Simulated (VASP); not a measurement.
OsBrCl, 3 atoms in the cell. The cell holds a slab with vacuum, 3 atoms: a = 3.698 Å, b = 3.698 Å, c = 29.906 Å, α = 90.00°, β = 90.00°, γ = 120.00°. 

| Item | Value |
| --- | --- |
| Program | VASP 6.6.1 |
| Task | single point |
| Functional | PBEsol |
| Potentials or basis | VASP PAW PBE potentials, release 64 (Os, Cl, Br) |
| Cutoff | 520 eV |
| k mesh | 12 × 12 × 1 |
| Occupations | fermi-dirac, width 0.02 eV |
| Spin | no spin polarisation |
| Dipole correction | yes |
| Further INCAR settings | ALGO = Normal; EDIFF = 1e-06; NBANDS = 18 |

Potentials or basis: VASP PAW PBE potentials, release 64 (Os, Cl, Br).

The run is started by

```bash
$ cat potpaw_PBE.64/Os/POTCAR potpaw_PBE.64/Cl/POTCAR potpaw_PBE.64/Br/POTCAR > POTCAR
$ mpirun -np 1 vasp_std > vasp.out
```

Hardware: 1 thread of Intel(R) Xeon(R) 6975P-C (Granite Rapids), with other jobs on the host.

Q: How long does it take, and how much memory?

A: Run time: 2 min on 1 thread of Intel(R) Xeon(R) 6975P-C (Granite Rapids), with other jobs on the host, peak memory 0.5 GiB. Counts: scf iterations 23, k points 19.
